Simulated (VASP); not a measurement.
# Si3Ru4 (P6/mmm) in VASP: single point with PBE

Aim: the single point of Si3Ru4 with PBE.

Program: VASP 6.6.1. These are calculated values, not measurements. Logs are shortened: lines on timing, memory, paths and dates and some standing lists are left out, and cuts for length are marked.

## (1) The cell of the first run

It takes space group P6/mmm (No. 191, hexagonal). Conventional cell: a = 4.822 Å, b = 4.822 Å, c = 4.636 Å, α = 90.00°, β = 90.00°, γ = 120.00°. Si (site symmetry mmm) has 4 Si at 2.41 Å and 8 Ru at 2.69 to 2.70 Å within 3.2 Å. Within 3.1 Å of Ru (site symmetry 6mm) lie 8 Ru at 2.27 to 3.01 Å and 6 Si at 2.69 Å. Within 3.6 Å of Ru (site symmetry -6m2) lie 6 Si at 2.70 Å and 9 Ru at 2.78 to 3.01 Å.

The cell was generated, and may not be a known phase.

## (2) Single point, PBE

Input file INCAR:

```
SYSTEM = Si3Ru4
PREC = Accurate ; ENCUT = 560
EDIFF = 1E-6 ; ISMEAR = 0
SIGMA = 0.2 ; LREAL = .False.
LASPH = .True. ; NELM = 120
ALGO = Normal ; ISIF = 2
LWAVE = .False. ; LCHARG = .False.
GGA = PE ; NBANDS = 47
GGA_COMPAT = .False.
```

Input file KPOINTS:

```
Automatic mesh
0
Gamma
  4 4 3
  0 0 0
```

Input file POSCAR:

```
Si3Ru4
1.0
    4.8222249677     -0.0000000027      0.0000000000
   -2.4111124815      4.1761693261      0.0000000000
    0.0000000000      0.0000000000      4.6361896056
Si Ru
3 4
Direct
    0.0000000000      0.5000000000      0.0000000000
    0.5000000000      0.0000000000      0.0000000000
    0.5000000000      0.5000000000      0.0000000000
    0.0000000000      0.0000000000      0.2549612903
    0.0000000000      0.0000000000      0.7450387097
    0.3333333333      0.6666666667      0.5000000000
    0.6666666667      0.3333333333      0.5000000000
```

Potentials or basis: VASP PAW PBE potentials, release 64 (Si, Ru_sv).

The run is started by

```console
cat potpaw_PBE.64/Si/POTCAR potpaw_PBE.64/Ru_sv/POTCAR > POTCAR
mpirun -np 1 vasp_std > vasp.out
```

OUTCAR:

```text
SYSTEM = Si3Ru4
   PREC = Accurate
   ENCUT = 560
   EDIFF = 1E-6
   ISMEAR = 0
   LREAL = .False.
   LASPH = .True.
   NELM = 120
   ISIF = 2
   GGA = PE

 ion  position               nearest neighbor table
   1  0.000  0.500  0.000-   2 2.41   2 2.41   3 2.41   3 2.41   4 2.69   5 2.69   4 2.69   5 2.69
                             6 2.70   7 2.70   6 2.70   7 2.70
   2  0.500  0.000  0.000-   3 2.41   3 2.41   1 2.41   1 2.41   4 2.69   4 2.69   5 2.69   5 2.69
                             6 2.70   7 2.70   6 2.70   7 2.70
   3  0.500  0.500  0.000-   2 2.41   2 2.41   1 2.41   1 2.41   4 2.69   5 2.69   4 2.69   5 2.69
                             6 2.70   7 2.70   6 2.70   7 2.70
   4  0.000  0.000  0.255-   5 2.27   5 2.36   1 2.69   1 2.69   3 2.69   3 2.69   2 2.69   2 2.69

   5  0.000  0.000  0.745-   4 2.27   4 2.36   1 2.69   1 2.69   3 2.69   3 2.69   2 2.69   2 2.69

   6  0.333  0.667  0.500-   2 2.70   2 2.70   1 2.70   1 2.70   3 2.70   3 2.70   7 2.78   7 2.78
                             7 2.78
   7  0.667  0.333  0.500-   2 2.70   2 2.70   1 2.70   1 2.70   3 2.70   3 2.70   6 2.78   6 2.78
                             6 2.78

  LATTYP: Found a hexagonal cell.
 ALAT       =     4.8222249677
 C/A-ratio  =     0.9614212602

  Lattice vectors:

 A1 = (   4.8222249677,  -0.0000000027,   0.0000000000)
 A2 = (  -2.4111124815,   4.1761693261,   0.0000000000)
 A3 = (   0.0000000000,   0.0000000000,   4.6361896056)

Analysis of symmetry for initial positions (statically):
=====================================================================
 Subroutine PRICEL returns:
 Original cell was already a primitive cell.

 Routine SETGRP: Setting up the symmetry group for a
 hexagonal supercell.

 Subroutine GETGRP returns: Found 24 space group operations
 (whereof 24 operations were pure point group operations)
 out of a pool of 24 trial point group operations.

The static configuration has the point symmetry D_6h.

Analysis of symmetry for dynamics (positions and initial velocities):
=====================================================================
 Subroutine PRICEL returns:
 Original cell was already a primitive cell.

 Routine SETGRP: Setting up the symmetry group for a
 hexagonal supercell.

 Subroutine GETGRP returns: Found 24 space group operations
 (whereof 24 operations were pure point group operations)
 out of a pool of 24 trial point group operations.

The dynamic configuration has the point symmetry D_6h.

 Subroutine INISYM returns: Found 24 space group operations
 (whereof 24 operations are pure point group operations),
 and found     1 'primitive' translations

[... 94 lines left out ...]
   ISYM   =      2    0-nonsym 1-usesym 2-fastsym
   POTIM  = 0.5000    time-step for ionic-motion
   TEBEG  =    0.0;   TEEND  =   0.0 temperature during run
   PSTRESS=    0.0 pullay stress
   NELECT =      76.0000    total number of electrons
   NUPDOWN=      -1.0000    fix difference up-down
   EMIN   =  10.00;   EMAX   =-10.00  energy-range for DOS
   EFERMI =   0.00;   METHOD = LEGACY
   ISMEAR =     0;   SIGMA  =   0.20  broadening in eV -4-tet -1-fermi 0-gaus
   EFERMI_NEDOS =   21; number of points for ismear=-14 and -15
   IALGO  =     38    algorithm
   IMIX   =      4    mixing-type and parameters
     AMIX     =   0.40;   BMIX     =  1.00
     AMIX_MAG =   1.60;   BMIX_MAG =  1.00
  volume/ion in A,a.u.               =      13.34        90.01
  Fermi-wavevector in a.u.,A,eV,Ry     =   1.528565  2.888568 31.790142  2.336510
  Thomas-Fermi vector in A             =   2.636306
   LORBIT       =      0    0 simple, 1 ext, 2 COOP (PROOUT), +10 PAW based schemes
   GGA     = PE    functional components
   LHFCALC =     F    Hartree Fock is set to
   AEXX    =    0.0000 exact exchange contribution
   IVDW    =     0    specifies the selected vdW correction
   LEPSILON=     F    determine dielectric tensor
   LRPA    =     F    only Hartree local field effects (RPA)
 non-spin polarized calculation
 Gauss-broadening in eV      SIGMA  =   0.20
  energy-cutoff  :      560.00
  volume of cell :       93.37
 maximum number of plane-waves:      2825
 NGX is ok and might be reduce to    40
   NGX = 19   NGY = 19   NGZ = 17

 number of electron      76.0000003 magnetization

 Free energy of the ion-electron system (eV)
  ---------------------------------------------------
  ext. energy  EPLUGINS =         0.00000000
  ---------------------------------------------------
  free energy    TOTEN  =       -51.64687090 eV

  energy without entropy =      -51.53732175  energy(sigma->0) =      -51.59209633

 E-fermi :  13.9212     XC(G=0): -13.1080

 val. band max:       13.9205471899   @ k =   0.5000   0.0000   0.0000
 cond. band min:      13.9794900132   @ k =   0.5000   0.0000   0.0000
 fundamental gap:      0.0589428233
 Fermi energy:        13.9212259809

 k-point     1 :       0.0000    0.0000    0.0000
  band No.  band energies     occupation
      1     -59.2233      2.00000
      2     -58.9018      2.00000
      3     -58.8887      2.00000
      4     -58.8342      2.00000
      5     -30.3835      2.00000
      6     -29.1598      2.00000
[... 389 lines left out ...]
     46      17.2816      0.00000
     47      19.1208      0.00000

------------------------ aborting loop because EDIFF is reached ----------------------------------------

  FORCE on cell =-STRESS in cart. coord.  units (eV):
  Direction    XX          YY          ZZ          XY          YZ          ZX
  --------------------------------------------------------------------------------------
  -------------------------------------------------------------------------------------
  Total       -0.1896647     -0.1896647     -0.1901600     -0.0000000     -0.0000000      0.0000000
  in kB       -3.2546950     -3.2546950     -3.2631945     -0.0000000     -0.0000000      0.0000000
  external PRESSURE =      -3.2575282 kB  Pullay stress =       0.0000000 kB

 VOLUME and BASIS-vectors are now :
 -----------------------------------------------------------------------------
  energy-cutoff  :      560.00
  volume of cell :       93.37
      direct lattice vectors                 reciprocal lattice vectors
     4.822224968 -0.000000003  0.000000000     0.207373154  0.119726946  0.000000000
    -2.411112482  4.176169326  0.000000000     0.000000000  0.239453892  0.000000000
     0.000000000  0.000000000  4.636189606     0.000000000  0.000000000  0.215694371

 POSITION                                       TOTAL-FORCE (eV/Angst)
 -----------------------------------------------------------------------------------
     -1.20556      2.08808      0.00000        -0.000000      0.000000      0.000000
      2.41111     -0.00000      0.00000        -0.000000      0.000000      0.000000
      1.20556      2.08808      0.00000        -0.000000      0.000000      0.000000
      0.00000      0.00000      1.18205        -0.000000      0.000000      0.008732
      0.00000      0.00000      3.45414        -0.000000      0.000000     -0.008732
      0.00000      2.78411      2.31809        -0.000000      0.000000      0.000000
      2.41111      1.39206      2.31809         0.000000     -0.000000      0.000000
 -----------------------------------------------------------------------------------
    total drift:                               -0.000000      0.000000      0.000000

  FREE ENERGIE OF THE ION-ELECTRON SYSTEM (eV)
  ---------------------------------------------------
  free  energy   TOTEN  =       -51.6468709026 eV

  energy  without entropy=      -51.5373217546  energy(sigma->0) =      -51.59209633
```

stdout:

```text
POSCAR found type information on POSCAR SiRu
 POSCAR found :  2 types and       7 ions
 scaLAPACK will be used
 LDA part: xc-table for (Slater+PW92), standard interpolation
 POSCAR, INCAR and KPOINTS ok, starting setup
 FFT: planning ... GRIDC
 FFT: planning ... GRID_SOFT
 FFT: planning ... GRID
 WAVECAR not read
 entering main loop
```

It took 34 s on 1 thread of AMD EPYC 7R13 (Zen 3), shared host; peak memory 0.19 GiB.

What came out:

```yaml
Free_energy: -51.6469 eV
Pressure: -0.3 GPa
Largest_force: 0.009 eV/Å
Band_gap_on_the_k_mesh: zero (bands 38 and 39 overlap by 0.88 eV)
```

Forces on the atoms (eV/Å):
```
Si   0.000  0.000  0.000
Si   0.000  0.000  0.000
Si   0.000  0.000  0.000
Ru   0.000  0.000  0.009
Ru   0.000  0.000 -0.009
Ru   0.000  0.000  0.000
Ru   0.000  0.000  0.000
```

Levels at points of the mesh, in eV from the Fermi level:
```
           k point  band 34  band 35  band 36  band 37  band 38  band 39  band 40  band 41
(0.00, 0.00, 0.00)    -0.18    -0.18    -0.04     0.15     0.15     0.68     0.76     0.76
(0.50, 0.00, 0.00)    -0.60    -0.31     0.00     0.06     0.11     0.74     0.85     1.02
```

Caveat: the k points lie up to 0.45 Å⁻¹ apart, too coarse for converged energies and pressures of a metal.

The gap in the log of VASP goes by the Fermi energy; the results here count the filled bands.